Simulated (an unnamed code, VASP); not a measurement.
**One calculation of SiC, two programs**

```xyz
4
Lattice="3.0564 0.0000 0.0000 -1.5282 2.6469 0.0000 0.0000 0.0000 5.0159" Properties=species:S:1:pos:R:3 pbc="T T T"
Si    0.0000    1.7646    0.0230
Si    1.5282    0.8823    2.5310
C     0.0000    1.7646    1.9081
C     1.5282    0.8823    4.4160
```

Alike in both runs: functional LDA; k mesh 12 × 12 × 6; no spin polarisation.

The unnamed code relaxed the structure, and its values are those at the end. VASP's run is a single point on that final structure, the one shown.

|  | VASP | unnamed code |
| --- | --- | --- |
| version | VASP 6.6.1 | unnamed code |
| potentials or method | VASP PAW LDA potentials, release 64 (Si, C) | scalar-relativistic, plane waves, PAW |
| plane-wave cutoff (eV) | 600 | 420 |
| occupations | gaussian, width 0.01 eV | fixed |
| valence electrons in the cell | 16 | 16 |

The unnamed code gave:

```
gap on the k mesh at the Fermi level (eV) : 2.13
least direct gap on the mesh (eV)         : 3.92
pressure (GPa)                            : 0.0
```

Question: What did VASP give for the same quantities?

Answer: gap on the k mesh at the Fermi level (eV): 2.12; least direct gap on the mesh (eV): 3.91; pressure (GPa): 0.2.

LDA's correlation is that of Perdew and Zunger in VASP and of Perdew and Wang (1992) in the unnamed code.

Cost of the runs:

- unnamed code: 6.3 s of wall time on 2 threads of an Arm Neoverse V2, started by `dft run input.yaml --threads 2 --pin off --max-ram 5120MiB --backend cpu --events-out ev --progress --plain --runs-dir out`.

Each run was timed once on a host shared with other jobs, which can slow it. The unnamed code's time covers its whole relaxation, of 3 steps. The unnamed code was a development build. These times show the scale of the cost.
